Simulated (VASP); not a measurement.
# BaTiO3 (R3m) in VASP: single point with PBE

Aim: the single point of BaTiO3 with PBE.

Everything below comes from runs of VASP 6.6.1. Logs are shortened: lines on timing, memory, paths and dates and some standing lists are left out, and cuts for length are marked.

### 1 The cell of the first run

Symmetry: R3m, No. 160, trigonal system. The conventional cell has a = 5.726 Å, b = 5.726 Å, c = 7.069 Å, α = 90.00°, β = 90.00°, γ = 120.00°. Ba (site symmetry 3m) has 12 O at 2.73 to 3.03 Å and 7 Ti at 3.13 to 3.66 Å within 3.7 Å. Ti (site symmetry 3m) has 6 O at 1.87 to 2.21 Å within 2.5 Å. Within 2.5 Å of O (site symmetry m) lie 2 Ti at 1.87 to 2.21 Å.

### 2 Single point, PBE

INCAR reads:

```
SYSTEM = BaTiO3
PREC     = Accurate       ! precision mode
ENCUT    = 600            ! plane-wave cutoff, eV
EDIFF    = 1E-6           ! SCF threshold, eV
ISMEAR   = 0              ! smearing method
SIGMA    = 0.05           ! smearing width, eV
LREAL    = .FALSE.        ! projectors in reciprocal space
LASPH    = .TRUE.         ! aspherical terms in the spheres
NELM     = 120            ! most SCF steps
ALGO     = Normal         ! electronic algorithm
ISIF     = 2              ! what is computed and relaxed
LWAVE    = .FALSE.        ! write WAVECAR
LCHARG   = .TRUE.         ! write CHGCAR
GGA      = PE             ! functional
LELF     = .TRUE.         ! ELF
LVHAR    = .TRUE.       
NBANDS   = 28             ! bands
GGA_COMPAT= .FALSE.
```

KPOINTS reads:

```
regular mesh
0
G
  9 9 9
  0 0 0
```

POSCAR reads:

```
BaTiO3
1.0
    2.8630706910      1.6529946342      2.3563003940
   -2.8630706910      1.6529946342      2.3563003940
    0.0000000000     -3.3059892684      2.3563003940
Ba Ti O
1 1 3
Direct
   -0.0374848901     -0.0374848901     -0.0374848901
    0.5191875227      0.5191875227      0.5191875227
    0.4883938465      0.4883938465      0.9777702638
    0.4883938465      0.9777702638      0.4883938465
    0.9777702638      0.4883938465      0.4883938465
```

Potentials or basis: VASP PAW PBE potentials, release 64 (Ba_sv, Ti_sv, O).

Started as:

```console
cat potpaw_PBE.64/Ba_sv/POTCAR potpaw_PBE.64/Ti_sv/POTCAR potpaw_PBE.64/O/POTCAR > POTCAR
mpirun -np 1 vasp_std > vasp.out
```

OUTCAR:

```text
SYSTEM = BaTiO3
   PREC = Accurate
   ENCUT = 600
   EDIFF = 1E-6
   ISMEAR = 0
   LREAL = .FALSE.
   LASPH = .TRUE.
   NELM = 120
   ISIF = 2
   GGA = PE

 ion  position               nearest neighbor table
   1  0.963  0.963  0.963-   4 2.73   5 2.73   3 2.73   3 2.87   3 2.87   5 2.87   4 2.87   5 2.87
                             4 2.87   5 3.03   4 3.03   3 3.03   2 3.13   2 3.40   2 3.40   2 3.40
   2  0.519  0.519  0.519-   4 1.87   5 1.87   3 1.87   4 2.21   5 2.21   3 2.21   1 3.13   1 3.40
                             1 3.40   1 3.40   1 3.66   1 3.66   1 3.66
   3  0.488  0.488  0.978-   2 1.87   2 2.21   1 2.73   1 2.87   1 2.87   1 3.03
   4  0.488  0.978  0.488-   2 1.87   2 2.21   1 2.73   1 2.87   1 2.87   1 3.03
   5  0.978  0.488  0.488-   2 1.87   2 2.21   1 2.73   1 2.87   1 2.87   1 3.03

  LATTYP: Found a trigonal (rhomboedric) cell.
 ALAT       =     4.0597680462
 COS(alpha) =     0.0053009664

  Lattice vectors:

 A1 = (   2.8630706910,   1.6529946342,   2.3563003940)
 A2 = (  -2.8630706910,   1.6529946342,   2.3563003940)
 A3 = (   0.0000000000,  -3.3059892684,   2.3563003940)

Analysis of symmetry for initial positions (statically):
=====================================================================
 Subroutine PRICEL returns:
 Original cell was already a primitive cell.

 Routine SETGRP: Setting up the symmetry group for a
 trigonal (rhombohedral) supercell.

 Subroutine GETGRP returns: Found  6 space group operations
 (whereof  6 operations were pure point group operations)
 out of a pool of 12 trial point group operations.

The static configuration has the point symmetry C_3v.

Analysis of symmetry for dynamics (positions and initial velocities):
=====================================================================
 Subroutine PRICEL returns:
 Original cell was already a primitive cell.

 Routine SETGRP: Setting up the symmetry group for a
 trigonal (rhombohedral) supercell.

 Subroutine GETGRP returns: Found  6 space group operations
 (whereof  6 operations were pure point group operations)
 out of a pool of 12 trial point group operations.

The dynamic configuration has the point symmetry C_3v.

 Subroutine INISYM returns: Found  6 space group operations
 (whereof  6 operations are pure point group operations),
 and found     1 'primitive' translations

----------------------------------------------------------------------------------------

                                     Primitive cell
[... 98 lines left out ...]
   LREAL  =      F    real-space projection
   EDIFFG = 0.1E-04   stopping-criterion for IOM
   NSW    =      0    number of steps for IOM
   IBRION =     -1    ionic relax: 0-MD 1-quasi-New 2-CG
   NFREE  =      0    steps in history (QN), initial steepest desc. (CG)
   ISIF   =      2    stress and relaxation
   ISYM   =      2    0-nonsym 1-usesym 2-fastsym
   POTIM  = 0.5000    time-step for ionic-motion
   TEBEG  =    0.0;   TEEND  =   0.0 temperature during run
   PSTRESS=    0.0 pullay stress
   NELECT =      40.0000    total number of electrons
   NUPDOWN=      -1.0000    fix difference up-down
   EMIN   =  10.00;   EMAX   =-10.00  energy-range for DOS
   EFERMI =   0.00;   METHOD = LEGACY
   ISMEAR =     0;   SIGMA  =   0.05  broadening in eV -4-tet -1-fermi 0-gaus
   EFERMI_NEDOS =   21; number of points for ismear=-14 and -15
   IALGO  =     38    algorithm
   IMIX   =      4    mixing-type and parameters
     AMIX     =   0.40;   BMIX     =  1.00
     AMIX_MAG =   1.60;   BMIX_MAG =  1.00
  volume/ion in A,a.u.               =      13.38        90.31
  Fermi-wavevector in a.u.,A,eV,Ry     =   1.379112  2.606145 25.877617  1.901951
  Thomas-Fermi vector in A             =   2.504112
   LORBIT       =      0    0 simple, 1 ext, 2 COOP (PROOUT), +10 PAW based schemes
   GGA     = PE    functional components
   LHFCALC =     F    Hartree Fock is set to
   AEXX    =    0.0000 exact exchange contribution
   IVDW    =     0    specifies the selected vdW correction
   LEPSILON=     F    determine dielectric tensor
   LRPA    =     F    only Hartree local field effects (RPA)
 non-spin polarized calculation
 Gauss-broadening in eV      SIGMA  =   0.05
  energy-cutoff  :      600.00
  volume of cell :       66.91
 maximum number of plane-waves:      2278
   NGX = 17   NGY = 17   NGZ = 17

 number of electron      39.9999998 magnetization

 Free energy of the ion-electron system (eV)
  ---------------------------------------------------
  ext. energy  EPLUGINS =         0.00000000
  ---------------------------------------------------
  free energy    TOTEN  =       -39.81942682 eV

  energy without entropy =      -39.81942682  energy(sigma->0) =      -39.81942682

 E-fermi :   3.6921     XC(G=0): -10.9924

 val. band max:        3.3680885537   @ k =   0.4444   0.4444   0.4444
 cond. band min:       5.9354836083   @ k =   0.0000   0.0000   0.0000
 fundamental gap:      2.5673950546
 Fermi energy:         3.6920940988

 k-point     1 :       0.0000    0.0000    0.0000
  band No.  band energies     occupation
      1     -52.8812      2.00000
      2     -29.1517      2.00000
      3     -29.1354      2.00000
      4     -29.1354      2.00000
      5     -21.4893      2.00000
      6     -13.3035      2.00000
[... 733 lines left out ...]
     27      11.3641      0.00000
     28      12.9156      0.00000

 [... further k-points ...]

------------------------ aborting loop because EDIFF is reached ----------------------------------------

  FORCE on cell =-STRESS in cart. coord.  units (eV):
  Direction    XX          YY          ZZ          XY          YZ          ZX
  --------------------------------------------------------------------------------------
  -------------------------------------------------------------------------------------
  Total        0.7071810      0.7071810      2.2005902      0.0000000      0.0000000      0.0000000
  in kB       16.9338504     16.9338504     52.6943833      0.0000000      0.0000000      0.0000000
  external PRESSURE =      28.8540281 kB  Pullay stress =       0.0000000 kB

 VOLUME and BASIS-vectors are now :
 -----------------------------------------------------------------------------
  energy-cutoff  :      600.00
  volume of cell :       66.91
      direct lattice vectors                 reciprocal lattice vectors
     2.863070691  1.652994634  2.356300394     0.174637672  0.100827107  0.141464702
    -2.863070691  1.652994634  2.356300394    -0.174637672  0.100827107  0.141464702
     0.000000000 -3.305989268  2.356300394     0.000000000 -0.201654214  0.141464702

 POSITION                                       TOTAL-FORCE (eV/Angst)
 -----------------------------------------------------------------------------------
      0.00000      0.00000      6.80392         0.000000     -0.000000      1.750739
      0.00000      0.00000      3.67009         0.000000     -0.000000     -1.186195
      0.00000     -1.61787      4.60553         0.000000      0.019176     -0.188181
     -1.40112      0.80894      4.60553         0.016607     -0.009588     -0.188181
      1.40112      0.80894      4.60553        -0.016607     -0.009588     -0.188181
 -----------------------------------------------------------------------------------
    total drift:                                0.000000     -0.000003     -0.000709

  FREE ENERGIE OF THE ION-ELECTRON SYSTEM (eV)
  ---------------------------------------------------
  free  energy   TOTEN  =       -39.8194268190 eV

  energy  without entropy=      -39.8194268190  energy(sigma->0) =      -39.81942682
```

Wall time 2.4 min (1 thread of Intel Xeon Platinum 8259CL at 2.50GHz (Skylake/Cascade Lake), shared host); peak memory 0.32 GiB.

Results:

```
Free energy            : -39.8194 eV
Pressure               : 2.9 GPa
Largest force          : 1.751 eV/Å
Band gap on the k mesh : 2.57 eV (least direct gap 3.07 eV)
```

Forces on the atoms (eV/Å):
```
Ba   0.000  0.000  1.751
Ti   0.000  0.000 -1.186
O    0.000  0.019 -0.188
O    0.017 -0.010 -0.188
O   -0.017 -0.010 -0.188
```

Levels at points of the mesh, in eV from the valence-band top:
```csv
k point,band 16,band 17,band 18,band 19,band 20,band 21,band 22,band 23,band 24,band 25
"(0.00, 0.00, 0.00)",-1.34,-0.95,-0.60,-0.51,-0.51,2.57,2.57,2.66,4.52,4.52
```

Caveat: spin-orbit coupling is left out, which moves the levels of the heavy elements; forces of over 1 eV/Å act on the atoms, so gaps and moduli don't describe the material at rest.
